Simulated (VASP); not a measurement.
# Mg3Cd2Te5 (P1) in VASP: single point with PBE

Aim: the single point of Mg3Cd2Te5 with PBE.

Everything below comes from runs of VASP 6.6.1. Logs are shortened: lines on timing, memory, paths and dates and some standing lists are left out, and cuts for length are marked.

## (1) The cell of the first run

The typed cell holds 10 atoms: a = 4.648 Å, b = 4.649 Å, c = 19.024 Å, α = 82.99°, β = 82.97°, γ = 60.00°.

## (2) Single point, PBE

File INCAR:

```
SYSTEM = Mg3Cd2Te5
ALGO = Normal ; EDIFF = 1E-7
ENCUT = 520 ; GGA = PE
ISIF = 2 ; ISMEAR = 0
LASPH = .TRUE. ; LCHARG = .FALSE.
LREAL = .FALSE. ; LWAVE = .FALSE.
NBANDS = 41 ; NELM = 80
PREC = Accurate ; SIGMA = 0.1
```

File KPOINTS:

```
k-points
0
G
  4 4 4
  0 0 0
```

File POSCAR:

```
Mg3Cd2Te5
1.0
   -2.3241502592      4.0246478760      0.0005441310
   -4.6486461132     -0.0001851389     -0.0004204312
   -2.3230754784      1.3464250700     18.8332690740
Mg Cd Te
3 2 5
Direct
   -0.0000051933      0.0014294625      0.9968728143
    0.3984999536      0.4005302295      0.7994505698
    0.8006129509      0.7982904104      0.6016213201
    0.2007644400      0.1993214728      0.4022892542
    0.6005411845      0.6008537068      0.1985702463
    0.3492325099      0.3506863870      0.9490480207
    0.7480057554      0.7498307974      0.7513516209
    0.1497487667      0.1474223620      0.5543290381
    0.5513532154      0.5500271383      0.3501749637
    0.9512484168      0.9516100333      0.1462861519
```

Potentials or basis: VASP PAW PBE potentials, release 64 (Mg, Cd, Te).

Run with:

```sh
cat potpaw_PBE.64/Mg/POTCAR potpaw_PBE.64/Cd/POTCAR potpaw_PBE.64/Te/POTCAR > POTCAR
mpirun -np 1 vasp_std > vasp.out
```

OUTCAR:

```text
SYSTEM = Mg3Cd2Te5
   EDIFF = 1E-7
   ENCUT = 520
   GGA = PE
   ISIF = 2
   ISMEAR = 0
   LASPH = .TRUE.
   LREAL = .FALSE.
   NELM = 80
   PREC = Accurate

 ion  position               nearest neighbor table
   1  1.000  0.001  0.997-  10 2.81   6 2.83   6 2.83   6 2.83
   2  0.398  0.401  0.799-   6 2.82   7 2.83   7 2.83   7 2.83
   3  0.801  0.798  0.602-   7 2.82   8 2.83   8 2.83   8 2.83
   4  0.201  0.199  0.402-   9 2.86   9 2.86   9 2.86   8 2.86
   5  0.601  0.601  0.199-   9 2.86  10 2.86  10 2.86  10 2.86
   6  0.349  0.351  0.949-   2 2.82   1 2.83   1 2.83   1 2.83
   7  0.748  0.750  0.751-   3 2.82   2 2.83   2 2.83   2 2.83
   8  0.150  0.147  0.554-   3 2.83   3 2.83   3 2.83   4 2.86
   9  0.551  0.550  0.350-   5 2.86   4 2.86   4 2.86   4 2.86
  10  0.951  0.952  0.146-   1 2.81   5 2.86   5 2.86   5 2.86

  Warning from LATTYP: Got some problem with cell dimensions!
  Tried to take original basis but could not verify dimensions!
  LATTYP: Found a triclinic cell.
 ALAT       =     4.6475224851
 B/A-ratio  =     1.0000716995
 C/A-ratio  =     4.0933014610
 COS(alpha) =     0.0004221086
 COS(beta)  =     0.1224740255
 COS(gamma) =     0.4997940637

  Lattice vectors:

 A1 = (   2.3241502592,  -4.0246478760,  -0.0005441310)
 A2 = (  -2.3244958540,  -4.0248330149,  -0.0009645622)
 A3 = (   2.3230754784,  -1.3464250700, -18.8332690740)

Analysis of symmetry for initial positions (statically):
=====================================================================
 Subroutine PRICEL returns:
 Original cell was already a primitive cell.

 Routine SETGRP: Setting up the symmetry group for a
 triclinic supercell.

 Subroutine GETGRP returns: Found  1 space group operations
 (whereof  1 operations were pure point group operations)
 out of a pool of  2 trial point group operations.

The static configuration has the point symmetry C_1 .

Analysis of symmetry for dynamics (positions and initial velocities):
=====================================================================
 Subroutine PRICEL returns:
 Original cell was already a primitive cell.

 Routine SETGRP: Setting up the symmetry group for a
 triclinic supercell.

 Subroutine GETGRP returns: Found  1 space group operations
 (whereof  1 operations were pure point group operations)
 out of a pool of  2 trial point group operations.

The dynamic configuration has the point symmetry C_1 .

 Subroutine INISYM returns: Found  1 space group operations
 (whereof  1 operations are pure point group operations),
 and found     1 'primitive' translations

----------------------------------------------------------------------------------------

                                     Primitive cell

  volume of cell :     352.3620

  direct lattice vectors                    reciprocal lattice vectors
    -2.324150259  4.024647876  0.000544131    -0.000008289  0.248466557 -0.017764354
    -4.648646113 -0.000185139 -0.000420431    -0.215109853 -0.124219069 -0.017653056
    -2.323075478  1.346425070 18.833269074    -0.000004802 -0.000009952  0.053097645

  length of vectors
     4.647522485  4.648646136 19.023710578     0.249100788  0.249026618  0.053097647

  position of ions in fractional coordinates (direct lattice)
     0.999994807  0.001429462  0.996872814
     0.398499954  0.400530229  0.799450570
     0.800612951  0.798290410  0.601621320
     0.200764440  0.199321473  0.402289254
     0.600541185  0.600853707  0.198570246
     0.349232510  0.350686387  0.949048021
     0.748005755  0.749830797  0.751351621
     0.149748767  0.147422362  0.554329038
     0.551353215  0.550027138  0.350174964
     0.951248417  0.951610033  0.146286152

  ion indices of the primitive-cell ions
   primitive index   ion index
                 1           1
                 2           2
                 3           3
                 4           4
                 5           5
                 6           6
                 7           7
                 8           8
                 9           9
                10          10

----------------------------------------------------------------------------------------

 KPOINTS: k-points

Automatic generation of k-mesh.
 Grid dimensions read from file:
 generate k-points for:    4    4    4

 Generating k-lattice:

  Cartesian coordinates                     Fractional coordinates (reciprocal lattice)
    -0.000002072  0.062116639 -0.004441088     0.250000000  0.000000000  0.000000000
    -0.053777463 -0.031054767 -0.004413264    -0.000000000  0.250000000  0.000000000
    -0.000001200 -0.000002488  0.013274411    -0.000000000  0.000000000  0.250000000

  Length of vectors
     0.062275197  0.062256654  0.013274412

  Shift w.r.t. Gamma in fractional coordinates (k-lattice)
     0.000000000  0.000000000  0.000000000

 Subroutine IBZKPT returns following result:
 ===========================================

 Found     36 irreducible k-points:

 Following reciprocal coordinates:
            Coordinates               Weight
  0.000000  0.000000  0.000000      1.000000
  0.250000  0.000000 -0.000000      2.000000
  0.500000  0.000000 -0.000000      1.000000
  0.000000  0.250000 -0.000000      2.000000
  0.250000  0.250000 -0.000000      2.000000
  0.500000  0.250000 -0.000000      2.000000
[... 16 lines left out ...]
 -0.000000 -0.250000  0.250000      2.000000
  0.250000 -0.250000  0.250000      2.000000
 [... further k-points ...]
   k-points           NKPTS =     36   k-points in BZ     NKDIM =     36   number of bands    NBANDS=     41
   number of dos      NEDOS =    301   number of ions     NIONS =     10
   total plane-waves  NPLWV = 186624
   dimension x,y,z NGX =    36 NGY =   36 NGZ =  144
   dimension x,y,z NGXF=    72 NGYF=   72 NGZF=  288
   ions per type =               3   2   5
   NGX,Y,Z   is equivalent  to a cutoff of  12.88, 12.87, 12.58 a.u.
   NGXF,Y,Z  is equivalent  to a cutoff of  25.76, 25.75, 25.17 a.u.
 SYSTEM =  Mg3Cd2Te5
   PREC   = accura    normal or accurate (medium, high low for compatibility)
   ISTART =      0    job   : 0-new  1-cont  2-samecut
   ICHARG =      2    charge: 1-file 2-atom 10-const
   ISPIN  =      1    spin polarized calculation?
   LNONCOLLINEAR =      F non collinear calculations
   LSORBIT =      F    spin-orbit coupling
   LASPH  =      T    aspherical Exc in radial PAW
   ENCUT  =  520.0 eV  38.22 Ry    6.18 a.u.   8.64  8.64 35.37*2*pi/ulx,y,z
   NELM   =     80;   NELMIN=  2; NELMDL= -5     # of ELM steps
   EDIFF  = 0.1E-06   stopping-criterion for ELM
   LREAL  =      F    real-space projection
   EDIFFG = 0.1E-05   stopping-criterion for IOM
   NSW    =      0    number of steps for IOM
   IBRION =     -1    ionic relax: 0-MD 1-quasi-New 2-CG
   NFREE  =      0    steps in history (QN), initial steepest desc. (CG)
   ISIF   =      2    stress and relaxation
   ISYM   =      2    0-nonsym 1-usesym 2-fastsym
   POTIM  = 0.5000    time-step for ionic-motion
   TEBEG  =    0.0;   TEEND  =   0.0 temperature during run
   PSTRESS=    0.0 pullay stress
   NELECT =      60.0000    total number of electrons
   NUPDOWN=      -1.0000    fix difference up-down
   EMIN   =  10.00;   EMAX   =-10.00  energy-range for DOS
   EFERMI =   0.00;   METHOD = LEGACY
   ISMEAR =     0;   SIGMA  =   0.10  broadening in eV -4-tet -1-fermi 0-gaus
   EFERMI_NEDOS =   21; number of points for ismear=-14 and -15
   IALGO  =     38    algorithm
   IMIX   =      4    mixing-type and parameters
     AMIX     =   0.40;   BMIX     =  1.00
     AMIX_MAG =   1.60;   BMIX_MAG =  1.00
  volume/ion in A,a.u.               =      35.24       237.79
  Fermi-wavevector in a.u.,A,eV,Ry     =   0.907393  1.714725 11.202527  0.823363
  Thomas-Fermi vector in A             =   2.031195
   LORBIT       =      0    0 simple, 1 ext, 2 COOP (PROOUT), +10 PAW based schemes
   GGA     = PE    functional components
   LHFCALC =     F    Hartree Fock is set to
   AEXX    =    0.0000 exact exchange contribution
   IVDW    =     0    specifies the selected vdW correction
   LEPSILON=     F    determine dielectric tensor
   LRPA    =     F    only Hartree local field effects (RPA)
 non-spin polarized calculation
 Gauss-broadening in eV      SIGMA  =   0.10
  energy-cutoff  :      520.00
  volume of cell :      352.36
 maximum number of plane-waves:      9551
 NGX is ok and might be reduce to    36

 number of electron      60.0000000 magnetization

 Free energy of the ion-electron system (eV)
  ---------------------------------------------------
  ext. energy  EPLUGINS =         0.00000000
  ---------------------------------------------------
  free energy    TOTEN  =       -28.72582140 eV

  energy without entropy =      -28.72582140  energy(sigma->0) =      -28.72582140

 E-fermi :   2.4161     XC(G=0):  -7.9780

 val. band max:        1.9688088541   @ k =   0.0000   0.0000   0.0000
 cond. band min:       3.2111671631   @ k =   0.0000   0.0000   0.0000
 fundamental gap:      1.2423583090
 Fermi energy:         2.4160657909

 k-point     1 :       0.0000    0.0000    0.0000
  band No.  band energies     occupation
      1      -8.6887      2.00000
      2      -8.5174      2.00000
      3      -8.4900      2.00000
      4      -8.2754      2.00000
      5      -8.0861      2.00000
      6      -6.0106      2.00000
[... 33 lines left out ...]
     40       7.0107      0.00000
     41       7.1141      0.00000

 k-point     2 :       0.2500    0.0000   -0.0000
  band No.  band energies     occupation
      1      -8.5306      2.00000
      2      -8.3818      2.00000
      3      -8.3043      2.00000
      4      -8.1424      2.00000
      5      -7.9669      2.00000
      6      -5.9778      2.00000
[... 957 lines left out ...]
     40       7.1968      0.00000
     41       7.2837      0.00000

 k-point    24 :       0.2500   -0.2500    0.2500
  band No.  band energies     occupation
      1      -8.3800      2.00000
      2      -8.2531      2.00000
      3      -8.0820      2.00000
      4      -7.9662      2.00000
      5      -7.8672      2.00000
      6      -5.9521      2.00000
[... 33 lines left out ...]
     40       7.0015      0.00000
     41       7.4020      0.00000

 [... further k-points ...]
[... 5 lines left out ...]
  --------------------------------------------------------------------------------------
  -------------------------------------------------------------------------------------
  Total        0.0807410      0.0874463      0.1394563     -0.0010908     -0.0096851     -0.0028382
  in kB        0.3671266      0.3976150      0.6341026     -0.0049599     -0.0440378     -0.0129053
  external PRESSURE =       0.4662814 kB  Pullay stress =       0.0000000 kB

 VOLUME and BASIS-vectors are now :
 -----------------------------------------------------------------------------
  energy-cutoff  :      520.00
  volume of cell :      352.36
      direct lattice vectors                 reciprocal lattice vectors
    -2.324150259  4.024647876  0.000544131    -0.000008289  0.248466557 -0.017764354
    -4.648646113 -0.000185139 -0.000420431    -0.215109853 -0.124219069 -0.017653056
    -2.323075478  1.346425070 18.833269074    -0.000004802 -0.000009952  0.053097645

 POSITION                                       TOTAL-FORCE (eV/Angst)
 -----------------------------------------------------------------------------------
     -4.64659      5.36684     18.77492        -0.000003      0.000204     -0.002266
     -4.64528      2.68015     15.05632        -0.000443      0.001701     -0.000409
     -6.96933      4.03208     11.33060        -0.000681     -0.001400     -0.002240
     -2.32773      1.34962      7.57645         0.001018     -0.001252     -0.003729
     -4.65020      2.68422      3.73980         0.000288     -0.000225     -0.005802
     -4.64660      2.68330     17.87372        -0.000337      0.000828      0.004330
     -6.96962      4.02196     14.15050        -0.000174      0.001747      0.000212
     -2.32110      1.34902     10.43985        -0.000869     -0.001266      0.020223
     -4.65179      2.69039      6.59501         0.000882     -0.000657      0.005873
     -6.97438      4.02523      2.75516         0.000320      0.000320     -0.016192
 -----------------------------------------------------------------------------------
    total drift:                                0.000280     -0.000001     -0.000072

  FREE ENERGIE OF THE ION-ELECTRON SYSTEM (eV)
  ---------------------------------------------------
  free  energy   TOTEN  =       -28.7258213984 eV

  energy  without entropy=      -28.7258213984  energy(sigma->0) =      -28.72582140
```

Run time: 12 min. Hardware: 1 thread of Intel Xeon (Emerald Rapids), shared host; peak memory 0.75 GiB.

Results:

```yaml
Free_energy: -28.7258 eV
Pressure: 0.0 GPa
Largest_force: 0.020 eV/Å
Band_gap_on_the_k_mesh: 1.24 eV
```

Forces in eV/Å, atoms in the order of the input:
```
Mg   0.000  0.000 -0.002
Mg   0.000  0.002  0.000
Mg  -0.001 -0.001 -0.002
Cd   0.001 -0.001 -0.004
Cd   0.000  0.000 -0.006
Te   0.000  0.001  0.004
Te   0.000  0.002  0.000
Te  -0.001 -0.001  0.020
Te   0.001 -0.001  0.006
Te   0.000  0.000 -0.016
```

Caveat: spin-orbit coupling is left out, which moves the levels of the heavy elements. A k mesh can miss the band edges.
